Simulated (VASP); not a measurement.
Runs of VASP 6.6.1 on Cu. The structure is that of space group P6/mmm (No. 191), or close to it. The cells are those of the table. This isn't the form of Cu at room conditions, which is fcc.

```tsv
task	level	cell	gap on the mesh (eV)	pressure (GPa)
relaxation of shape and atoms at fixed volume	PBE	relaxed from a = 2.002, b = 2.002, c = 1.949 Å, angles 90.0, 90.0, 120.0°, 1 atom	none	388.0
single point	PBE	a = 2.281, b = 2.281, c = 2.195 Å, angles 90.0, 90.0, 120.0°, 1 atom	none	64.6
relaxation of cell and atoms	PBE	relaxed from a = 2.481, b = 2.481, c = 2.332 Å, angles 90.0, 90.0, 120.0°, 1 atom	none	0.0
relaxation of shape and atoms at fixed volume	PBE	relaxed from a = 2.349, b = 2.349, c = 2.287 Å, angles 90.0, 90.0, 120.0°, 1 atom	none	32.2
single point	PBE+D4	a = 2.200, b = 2.200, c = 2.111 Å, angles 90.0, 90.0, 120.0°, 1 atom	none	(a)
single point	PBE	a = 2.356, b = 2.356, c = 2.274 Å, angles 90.0, 90.0, 120.0°, 1 atom	none	32.3
relaxation of shape and atoms at fixed volume	PBE	relaxed from a = 2.272, b = 2.272, c = 2.212 Å, angles 90.0, 90.0, 120.0°, 1 atom	none	64.6
```

Alike in all rows: potentials or basis VASP PAW PBE potentials, release 64 (Cu); no spin polarisation; k mesh 17 × 17 × 16; cutoff (eV) 600; smearing fermi-dirac 0.05 eV.

Task: Fill in the values left out.

Result: (a) 107.6.

Caveats: the cell stands under pressure (at least some runs).

A gap of «none» marks levels without a gap at the run's occupations.

Wall time of the runs: PBE+D4 single point, 21 s; PBE single point (2 runs), 31 to 35 s each; PBE cell relaxation (4 runs), 31 s to 2.2 min each. They ran on one MPI rank of Intel Xeon 8481C. Launch command: `mpirun -np 1 vasp_std > vasp.out`. Each time covers all that its run computed. The hosts were shared with other jobs, which can slow a run.
